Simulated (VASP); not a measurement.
Wanted: the native input for a VASP 6.6.1 run.

```yaml
Task: single point
Functional: PBE
Potentials_or_basis: VASP PAW PBE potentials, release 64 (Mg, Se)
Cutoff: 520 eV
k_mesh: 12 × 12 × 4
Occupations: fermi-dirac, width 0.02 eV
Spin: no spin polarisation
Dipole_correction: no
Further_INCAR_settings: ALGO = Normal; EDIFF = 1e-07; NBANDS = 16
```

The structure of MgSe lies in POSCAR:

```
MgSe
1.0
    4.0194977123      0.0000000000      0.0000000000
   -2.0097488562      3.4809871293      0.0000000000
    0.0000000000      0.0000000000      6.3194271064
Mg Se
2 2
Direct
    0.0000000000      0.0000000000      0.0000000000
    0.0000000000      0.0000000000      0.5000000000
    0.3333333333      0.6666666667      0.2500000000
    0.6666666667      0.3333333333      0.7500000000
```

This cell differs from its parent crystal: epitaxial xy strain +4.5%.

The input as run:

INCAR

```
PREC = Accurate
ENCUT = 520
EDIFF = 1E-7
ISMEAR = -1
SIGMA = 0.02
LREAL = F
LASPH = T
NELM = 100
ALGO = Normal
ISIF = 2
LWAVE = F
LCHARG = T
GGA = PE
LELF = T
LVHAR = T
NBANDS = 16
```

KPOINTS

```
Automatic mesh
0
Gamma
  12 12 4
```

Potentials or basis: VASP PAW PBE potentials, release 64 (Mg, Se).

Command:

```sh
$ cat potpaw_PBE.64/Mg/POTCAR potpaw_PBE.64/Se/POTCAR > POTCAR
$ mpirun -np 1 vasp_std > vasp.out
```

Results of the run:

- Pressure: -2.8 GPa
- Band gap on the k mesh: 1.56 eV, direct

Caveat: the cell differs from its parent crystal (epitaxial xy strain +4.5%).

It took 36 s on 1 thread of Intel(R) Xeon(R) 6975P-C (Granite Rapids) (shared host), peak memory 0.23 GiB.
